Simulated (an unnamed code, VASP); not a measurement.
# One calculation of CO2, two programs

```
O C
1.0
    -1.97473    1.97473    3.01406
     1.97473   -1.97473    3.01406
     1.97473    1.97473   -3.01406
O C
4 2
Direct
  0.88054 0.97488 0.58712
  0.37704 0.29369 0.41978
  0.04505 0.62253 0.91223
  0.69713 0.12298 0.09225
  0.01305 0.00567 0.00484
  0.73942 0.25409 0.49068
```

Change from the starting cell: atoms moved at random, drawn with an rms of 0.05 Å.

Alike in both runs: task single point; functional PBE; k mesh 9 × 9 × 9; occupations fermi-dirac, width 0.05 eV; no spin polarisation.

|  | VASP | unnamed code |
| --- | --- | --- |
| version | VASP 6.6.1 | unnamed code |
| potentials or method | VASP PAW PBE potentials, release 64 (O, C) | unnamed-code PAW |
| plane-wave cutoff (eV) | 520 | 420 |
| valence electrons in the cell | 32 | 32 |

|  | VASP | unnamed code | unnamed code less VASP |
| --- | --- | --- | --- |
| gap on the k mesh at the Fermi level (eV) | 7.22 | 7.27 | +0.047 |
| least direct gap on the mesh (eV) | 7.48 | 7.54 | +0.057 |
| pressure (GPa) | 3.3 | 2.0 | -1.36 |
| traceless stress, the component that is largest in VASP (GPa) | 2.75 | 2.55 | -0.203 |
| rms of the force components (eV/Å) | 1.223 | 1.195 | -0.0277 |

Atom by atom the forces differ by 0.052 eV/Å (rms over components). With one functional, cell and mesh, what is left measures potentials, basis and numerics.

Noted on the unnamed code's run: Pulay correction over one GPa; odd divisions of the mesh miss points on the zone boundary, where band edges often lie, so the gap on the mesh can be too wide.

How long it took:

|  | VASP | unnamed code |
| --- | --- | --- |
| wall time | not given | 27 s |
| run on | 1 core | 2 threads |
| processor | Intel Xeon Platinum 8259CL (Skylake/Cascade Lake) | Arm Neoverse V1 |
| launch command | `mpirun -np 1 vasp_std > vasp.out` | `dft run input.yaml --threads 2 --pin off --max-ram 5120MiB --backend cpu --events-out ev --progress --plain --runs-dir out` |

Each time is that of a single run on a shared host, so it is rough. A time includes anything else that the run computed. The unnamed code was a development build. These times show the scale of the cost.
